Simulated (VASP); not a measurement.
# Ga2SnSe (Cm) in VASP: single point with PBE

Aim: the single point of Ga2SnSe with PBE.

Everything below comes from runs of VASP 6.6.1. Logs are shortened: lines on timing, memory, paths and dates and some standing lists are left out, and cuts for length are marked.

## 1. The cell of the first run

The structure is monoclinic, space group Cm (No. 8). Conventional cell: a = 7.511 Å, b = 3.797 Å, c = 7.154 Å, α = 90.00°, β = 90.44°, γ = 90.00°. Within 3.5 Å of Ga (site symmetry m) lie 3 Se at 2.66 to 2.82 Å and 3 Sn at 3.01 to 3.14 Å. Within 3.2 Å of Ga (site symmetry m) lie 1 Se at 2.43 Å and 3 Sn at 2.72 to 2.79 Å. Within 3.6 Å of Sn (site symmetry m) lie 6 Ga at 2.72 to 3.14 Å. Se (site symmetry m) has 4 Ga at 2.43 to 2.82 Å within 3.2 Å.

The cell was generated, and may not be a known phase.

## 2. Single point, PBE

Contents of INCAR:

```
ALGO = Normal
EDIFF = 1E-6
ENCUT = 500
GGA = PE
GGA_COMPAT = F
ISIF = 2
ISMEAR = 0
LASPH = T
LCHARG = F
LREAL = F
LWAVE = F
NBANDS = 31
NELM = 120
PREC = Accurate
SIGMA = 0.15
```

Contents of KPOINTS:

```
k-points
0
Gamma
  4 4 2
```

Contents of POSCAR:

```
Ga2SnSe
1.0
    3.7538483360     -1.8986651088      0.1165285322
    3.7538483360      1.8986651088      0.1165285322
   -0.2763814038      0.0000000000      7.1482093287
Ga Sn Se
2 1 1
Direct
    0.3245129184      0.3245129184      0.7728604070
    0.6928743446      0.6928743446      0.2471357355
    0.9977666490      0.9977666490      0.0450716756
    0.6532430479      0.6532430479      0.5841311819
```

Potentials or basis: VASP PAW PBE potentials, release 64 (Ga_d, Sn_d, Se).

Command:

```console
> cat potpaw_PBE.64/Ga_d/POTCAR potpaw_PBE.64/Sn_d/POTCAR potpaw_PBE.64/Se/POTCAR > POTCAR
> mpirun -np 1 vasp_std > vasp.out
```

OUTCAR:

```text
EDIFF = 1E-6
   ENCUT = 500
   GGA = PE
   ISIF = 2
   ISMEAR = 0
   LASPH = T
   LREAL = F
   NELM = 120
   PREC = Accurate

 ion  position               nearest neighbor table
   1  0.325  0.325  0.773-   4 2.66   4 2.66   4 2.82   3 3.01   3 3.01   3 3.14
   2  0.693  0.693  0.247-   4 2.43   3 2.72   3 2.79   3 2.79
   3  0.998  0.998  0.045-   2 2.72   2 2.79   2 2.79   1 3.01   1 3.01   1 3.14
   4  0.653  0.653  0.584-   2 2.43   1 2.66   1 2.66   1 2.82

  LATTYP: Found a base centered monoclinic cell.
 ALAT       =     7.5113131285
 B/A-ratio  =     0.5055481182
 C/A-ratio  =     0.9523701482
 COS(beta)  =    -0.0076126484

  Lattice vectors:

 A1 = (   3.7538483360,  -1.8986651088,   0.1165285322)
 A2 = (   3.7538483360,   1.8986651088,   0.1165285322)
 A3 = (  -0.2763814038,   0.0000000000,   7.1482093287)

Analysis of symmetry for initial positions (statically):
=====================================================================
 Subroutine PRICEL returns:
 Original cell was already a primitive cell.

 Routine SETGRP: Setting up the symmetry group for a
 base centered monoclinic supercell.

 Subroutine GETGRP returns: Found  2 space group operations
 (whereof  2 operations were pure point group operations)
 out of a pool of  4 trial point group operations.

The static configuration has the point symmetry C_1h.

Analysis of symmetry for dynamics (positions and initial velocities):
=====================================================================
 Subroutine PRICEL returns:
 Original cell was already a primitive cell.

 Routine SETGRP: Setting up the symmetry group for a
 base centered monoclinic supercell.

 Subroutine GETGRP returns: Found  2 space group operations
 (whereof  2 operations were pure point group operations)
 out of a pool of  4 trial point group operations.

The dynamic configuration has the point symmetry C_1h.

 Subroutine INISYM returns: Found  2 space group operations
 (whereof  2 operations are pure point group operations),
 and found     1 'primitive' translations

----------------------------------------------------------------------------------------

                                     Primitive cell

  volume of cell :     102.0172

  direct lattice vectors                    reciprocal lattice vectors
     3.753848336 -1.898665109  0.116528532     0.133036968 -0.263342913  0.005143798
     3.753848336  1.898665109  0.116528532     0.133036968  0.263342913  0.005143798
    -0.276381404  0.000000000  7.148209329    -0.004337479  0.000000000  0.139727470

  length of vectors
     4.208311469  4.208311469  7.153550397     0.295084366  0.295084366  0.139794776

  position of ions in fractional coordinates (direct lattice)
     0.324512918  0.324512918  0.772860407
     0.692874345  0.692874345  0.247135736
     0.997766649  0.997766649  0.045071676
     0.653243048  0.653243048  0.584131182

  ion indices of the primitive-cell ions
   primitive index   ion index
                 1           1
                 2           2
                 3           3
                 4           4

----------------------------------------------------------------------------------------

 KPOINTS: k-points

Automatic generation of k-mesh.
 Grid dimensions read from file:
 generate k-points for:    4    4    2

 Generating k-lattice:

  Cartesian coordinates                     Fractional coordinates (reciprocal lattice)
     0.033259242 -0.065835728  0.001285949     0.250000000  0.000000000  0.000000000
     0.033259242  0.065835728  0.001285949     0.000000000  0.250000000  0.000000000
    -0.002168739  0.000000000  0.069863735     0.000000000  0.000000000  0.500000000

  Length of vectors
     0.073771092  0.073771092  0.069897388

  Shift w.r.t. Gamma in fractional coordinates (k-lattice)
     0.000000000  0.000000000  0.000000000

 Subroutine IBZKPT returns following result:
 ===========================================

 Found     14 irreducible k-points:

 Following reciprocal coordinates:
            Coordinates               Weight
  0.000000  0.000000  0.000000      1.000000
  0.250000  0.000000  0.000000      4.000000
  0.500000  0.000000  0.000000      2.000000
  0.250000  0.250000  0.000000      2.000000
  0.500000  0.250000 -0.000000      4.000000
 -0.250000  0.250000  0.000000      2.000000
  0.500000  0.500000  0.000000      1.000000
  0.000000  0.000000  0.500000      1.000000
  0.250000 -0.000000  0.500000      4.000000
  0.500000  0.000000  0.500000      2.000000
  0.250000  0.250000  0.500000      2.000000
  0.500000  0.250000  0.500000      4.000000
 -0.250000  0.250000  0.500000      2.000000
  0.500000  0.500000  0.500000      1.000000
   k-points           NKPTS =     14   k-points in BZ     NKDIM =     14   number of bands    NBANDS=     31
   number of dos      NEDOS =    301   number of ions     NIONS =      4
   total plane-waves  NPLWV =  55296
   dimension x,y,z NGX =    32 NGY =   32 NGZ =   54
   dimension x,y,z NGXF=    64 NGYF=   64 NGZF=  108
   ions per type =               2   1   1
   NGX,Y,Z   is equivalent  to a cutoff of  12.64, 12.64, 12.55 a.u.
   NGXF,Y,Z  is equivalent  to a cutoff of  25.28, 25.28, 25.10 a.u.
 SYSTEM =  unknown system
   PREC   = accura    normal or accurate (medium, high low for compatibility)
   ISTART =      0    job   : 0-new  1-cont  2-samecut
   ICHARG =      2    charge: 1-file 2-atom 10-const
   ISPIN  =      1    spin polarized calculation?
   LNONCOLLINEAR =      F non collinear calculations
   LSORBIT =      F    spin-orbit coupling
   LASPH  =      T    aspherical Exc in radial PAW
   ENCUT  =  500.0 eV  36.75 Ry    6.06 a.u.   7.67  7.67 13.04*2*pi/ulx,y,z
   NELM   =    120;   NELMIN=  2; NELMDL= -5     # of ELM steps
   EDIFF  = 0.1E-05   stopping-criterion for ELM
   LREAL  =      F    real-space projection
   EDIFFG = 0.1E-04   stopping-criterion for IOM
   NSW    =      0    number of steps for IOM
   IBRION =     -1    ionic relax: 0-MD 1-quasi-New 2-CG
   NFREE  =      0    steps in history (QN), initial steepest desc. (CG)
   ISIF   =      2    stress and relaxation
   ISYM   =      2    0-nonsym 1-usesym 2-fastsym
   POTIM  = 0.5000    time-step for ionic-motion
   TEBEG  =    0.0;   TEEND  =   0.0 temperature during run
   PSTRESS=    0.0 pullay stress
   NELECT =      46.0000    total number of electrons
   NUPDOWN=      -1.0000    fix difference up-down
   EMIN   =  10.00;   EMAX   =-10.00  energy-range for DOS
   EFERMI =   0.00;   METHOD = LEGACY
   ISMEAR =     0;   SIGMA  =   0.15  broadening in eV -4-tet -1-fermi 0-gaus
   EFERMI_NEDOS =   21; number of points for ismear=-14 and -15
   IALGO  =     38    algorithm
   IMIX   =      4    mixing-type and parameters
     AMIX     =   0.40;   BMIX     =  1.00
     AMIX_MAG =   1.60;   BMIX_MAG =  1.00
  volume/ion in A,a.u.               =      25.50       172.11
  Fermi-wavevector in a.u.,A,eV,Ry     =   1.255364  2.372294 21.441949  1.575939
  Thomas-Fermi vector in A             =   2.389124
   LORBIT       =      0    0 simple, 1 ext, 2 COOP (PROOUT), +10 PAW based schemes
   GGA     = PE    functional components
   LHFCALC =     F    Hartree Fock is set to
   AEXX    =    0.0000 exact exchange contribution
   IVDW    =     0    specifies the selected vdW correction
   LEPSILON=     F    determine dielectric tensor
   LRPA    =     F    only Hartree local field effects (RPA)
 non-spin polarized calculation
 Gauss-broadening in eV      SIGMA  =   0.15
  energy-cutoff  :      500.00
  volume of cell :      102.02
 maximum number of plane-waves:      2607
 NGX is ok and might be reduce to    32
   NGX = 15   NGY = 15   NGZ = 27

 number of electron      46.0000009 magnetization

 Free energy of the ion-electron system (eV)
  ---------------------------------------------------
  ext. energy  EPLUGINS =         0.00000000
  ---------------------------------------------------
  free energy    TOTEN  =       -13.66502032 eV

  energy without entropy =      -13.65137116  energy(sigma->0) =      -13.65819574

 E-fermi :   4.7422     XC(G=0):  -9.5896

 val. band max:        4.4147058694   @ k =   0.5000   0.2500  -0.0000
 cond. band min:       4.7628905922   @ k =   0.2500   0.0000   0.0000
 fundamental gap:      0.3481847228
 Fermi energy:         4.7422454572

 k-point     1 :       0.0000    0.0000    0.0000
  band No.  band energies     occupation
      1     -16.7652      2.00000
      2     -16.7573      2.00000
      3     -16.7111      2.00000
      4     -16.7052      2.00000
      5     -16.6935      2.00000
      6     -10.5460      2.00000
[... 23 lines left out ...]
     30       9.8714      0.00000
     31      10.3315      0.00000

 k-point     2 :       0.2500    0.0000    0.0000
  band No.  band energies     occupation
      1     -16.7646      2.00000
      2     -16.7438      2.00000
      3     -16.7126      2.00000
      4     -16.7093      2.00000
      5     -16.6874      2.00000
      6     -10.5734      2.00000
[... 23 lines left out ...]
     30      10.8336      0.00000
     31      11.1645      0.00000

 k-point     3 :       0.5000    0.0000    0.0000
  band No.  band energies     occupation
      1     -16.7723      2.00000
      2     -16.7281      2.00000
      3     -16.7193      2.00000
      4     -16.7039      2.00000
      5     -16.6794      2.00000
      6     -10.6032      2.00000
[... 23 lines left out ...]
     30      10.9858      0.00000
     31      11.3585      0.00000

 k-point     4 :       0.2500    0.2500    0.0000
  band No.  band energies     occupation
      1     -16.7660      2.00000
      2     -16.7518      2.00000
      3     -16.7148      2.00000
      4     -16.7036      2.00000
      5     -16.6867      2.00000
      6     -10.5818      2.00000
[... 23 lines left out ...]
     30      11.1833      0.00000
     31      11.4465      0.00000

 k-point     5 :       0.5000    0.2500   -0.0000
  band No.  band energies     occupation
      1     -16.7598      2.00000
      2     -16.7441      2.00000
      3     -16.7141      2.00000
      4     -16.7097      2.00000
      5     -16.6806      2.00000
      6     -10.6001      2.00000
[... 23 lines left out ...]
     30      11.3028      0.00000
     31      11.5878      0.00000

 k-point     6 :      -0.2500    0.2500    0.0000
  band No.  band energies     occupation
      1     -16.7704      2.00000
      2     -16.7287      2.00000
      3     -16.7185      2.00000
      4     -16.7054      2.00000
      5     -16.6801      2.00000
      6     -10.5996      2.00000
[... 23 lines left out ...]
     30      10.7505      0.00000
     31      11.0122      0.00000

 k-point     7 :       0.5000    0.5000    0.0000
  band No.  band energies     occupation
      1     -16.7671      2.00000
      2     -16.7469      2.00000
      3     -16.7189      2.00000
      4     -16.7013      2.00000
      5     -16.6793      2.00000
      6     -10.6102      2.00000
[... 23 lines left out ...]
     30      11.3895      0.00000
     31      11.9799      0.00000

 k-point     8 :       0.0000    0.0000    0.5000
  band No.  band energies     occupation
      1     -16.7652      2.00000
      2     -16.7573      2.00000
      3     -16.7111      2.00000
      4     -16.7052      2.00000
      5     -16.6935      2.00000
      6     -10.5389      2.00000
[... 23 lines left out ...]
     30      10.2440      0.00000
     31      10.2716      0.00000

 k-point     9 :       0.2500   -0.0000    0.5000
  band No.  band energies     occupation
      1     -16.7646      2.00000
      2     -16.7438      2.00000
      3     -16.7126      2.00000
      4     -16.7093      2.00000
      5     -16.6874      2.00000
      6     -10.5761      2.00000
[... 23 lines left out ...]
     30      10.5776      0.00000
     31      11.0153      0.00000

 k-point    10 :       0.5000    0.0000    0.5000
  band No.  band energies     occupation
      1     -16.7723      2.00000
      2     -16.7281      2.00000
      3     -16.7193      2.00000
      4     -16.7039      2.00000
      5     -16.6793      2.00000
      6     -10.6087      2.00000
[... 23 lines left out ...]
     30      10.3655      0.00000
     31      11.5952      0.00000

 k-point    11 :       0.2500    0.2500    0.5000
  band No.  band energies     occupation
      1     -16.7660      2.00000
      2     -16.7518      2.00000
      3     -16.7149      2.00000
      4     -16.7036      2.00000
      5     -16.6867      2.00000
      6     -10.5777      2.00000
[... 23 lines left out ...]
     30      11.1023      0.00000
     31      11.1145      0.00000

 k-point    12 :       0.5000    0.2500    0.5000
  band No.  band energies     occupation
      1     -16.7598      2.00000
      2     -16.7441      2.00000
      3     -16.7141      2.00000
      4     -16.7097      2.00000
      5     -16.6806      2.00000
      6     -10.6010      2.00000
[... 23 lines left out ...]
     30      11.5581      0.00000
     31      12.3152      0.00000

 k-point    13 :      -0.2500    0.2500    0.5000
  band No.  band energies     occupation
      1     -16.7704      2.00000
      2     -16.7287      2.00000
      3     -16.7185      2.00000
      4     -16.7054      2.00000
      5     -16.6801      2.00000
      6     -10.6051      2.00000
[... 23 lines left out ...]
     30      10.5274      0.00000
     31      10.8737      0.00000

 k-point    14 :       0.5000    0.5000    0.5000
  band No.  band energies     occupation
      1     -16.7671      2.00000
      2     -16.7469      2.00000
      3     -16.7189      2.00000
      4     -16.7013      2.00000
      5     -16.6793      2.00000
      6     -10.6075      2.00000
[... 23 lines left out ...]
     30      11.4687      0.00000
     31      12.0683      0.00000

------------------------ aborting loop because EDIFF is reached ----------------------------------------

  FORCE on cell =-STRESS in cart. coord.  units (eV):
  Direction    XX          YY          ZZ          XY          YZ          ZX
  --------------------------------------------------------------------------------------
  -------------------------------------------------------------------------------------
  Total       -0.0706133     -0.1214254     -0.1769431      0.0000000      0.0000000     -0.1283904
  in kB       -1.1089799     -1.9069837     -2.7788871      0.0000000      0.0000000     -2.0163676
  external PRESSURE =      -1.9316169 kB  Pullay stress =       0.0000000 kB

 VOLUME and BASIS-vectors are now :
 -----------------------------------------------------------------------------
  energy-cutoff  :      500.00
  volume of cell :      102.02
      direct lattice vectors                 reciprocal lattice vectors
     3.753848336 -1.898665109  0.116528532     0.133036968 -0.263342913  0.005143798
     3.753848336  1.898665109  0.116528532     0.133036968  0.263342913  0.005143798
    -0.276381404  0.000000000  7.148209329    -0.004337479  0.000000000  0.139727470

 POSITION                                       TOTAL-FORCE (eV/Angst)
 -----------------------------------------------------------------------------------
      2.22274      0.00000      5.60020        -0.058889      0.000000     -0.019939
      5.13359      0.00000      1.92806        -0.028864      0.000000      0.026908
      7.47847      0.00000      0.55472         0.067105      0.000000     -0.023016
      4.74291      0.00000      4.32773         0.020648      0.000000      0.016047
 -----------------------------------------------------------------------------------
    total drift:                               -0.000108      0.000000      0.000390

  FREE ENERGIE OF THE ION-ELECTRON SYSTEM (eV)
  ---------------------------------------------------
  free  energy   TOTEN  =       -13.6650203212 eV

  energy  without entropy=      -13.6513711571  energy(sigma->0) =      -13.65819574
```

Wall time 59 s (1 thread of Intel Xeon (Emerald Rapids), shared host); peak memory 0.24 GiB.

What came out:

- Free energy: -13.6650 eV
- Pressure: -0.2 GPa
- Largest force: 0.071 eV/Å
- Band gap on the k mesh: zero (bands 23 and 24 overlap by 1.59 eV)

Forces on the atoms (eV/Å):
```
Ga  -0.059  0.000 -0.020
Ga  -0.029  0.000  0.027
Sn   0.067  0.000 -0.023
Se   0.021  0.000  0.016
```

Caveat: the k points lie up to 0.46 Å⁻¹ apart, too coarse for converged energies and pressures of a metal; spin-orbit coupling is left out, which moves the levels of the heavy elements.

The gap in the log of VASP goes by the Fermi energy; the results here count the filled bands.